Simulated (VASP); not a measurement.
Set up this calculation in VASP 6.6.1, as the native input.

* Task: single point
* Functional: PBE
* Potentials or basis: VASP PAW PBE potentials, release 64 (K_sv, F)
* Cutoff: 520 eV
* k mesh: 4 × 4 × 4
* Occupations: gaussian, width 0.1 eV
* Spin: no spin polarisation
* Dipole correction: no
* Further INCAR settings: ALGO = Normal; EDIFF = 1e-07; NBANDS = 34

The structure of K2F lies in POSCAR:

```
K2F
1.0
    0.0000000000      4.3653428700      4.3653428700
    4.3653428700      0.0000000000      4.3653428700
    4.3653428700      4.3653428700      0.0000000000
K F
4 2
Direct
    0.6250000000      0.6250000000      0.6250000000
    0.1250000000      0.6250000000      0.6250000000
    0.6250000000      0.1250000000      0.6250000000
    0.6250000000      0.6250000000      0.1250000000
    0.0000000000      0.0000000000      0.0000000000
    0.2500000000      0.2500000000      0.2500000000
```

The cell was generated, and may not be a known phase.

One way to write it, as run:

INCAR

```
PREC     = Accurate       # precision mode
ENCUT    = 520            # plane-wave cutoff, eV
EDIFF    = 1E-7           # SCF threshold, eV
ISMEAR   = 0              # smearing method
SIGMA    = 0.1            # smearing width, eV
LREAL    = False          # projectors in reciprocal space
LASPH    = True           # aspherical terms in the spheres
NELM     = 80             # most SCF steps
ALGO     = Normal         # electronic algorithm
ISIF     = 2              # what is computed and relaxed
LWAVE    = False          # write WAVECAR
LCHARG   = False          # write CHGCAR
GGA      = PE             # functional
NBANDS   = 34             # bands
```

KPOINTS

```
regular mesh
0
Gamma
  4 4 4
```

Potentials or basis: VASP PAW PBE potentials, release 64 (K_sv, F).

Command:

```console
$ cat potpaw_PBE.64/K_sv/POTCAR potpaw_PBE.64/F/POTCAR > POTCAR
$ mpirun -np 1 vasp_std > vasp.out
```

It gave:

```
Pressure               : 5.3 GPa
Band gap on the k mesh : zero (bands 25 and 26 overlap by 0.65 eV)
```

Caveat: the cell stands under pressure.

It took 28 s on 1 thread of Intel(R) Xeon(R) 6975P-C (Granite Rapids) (shared host), peak memory 0.31 GiB.
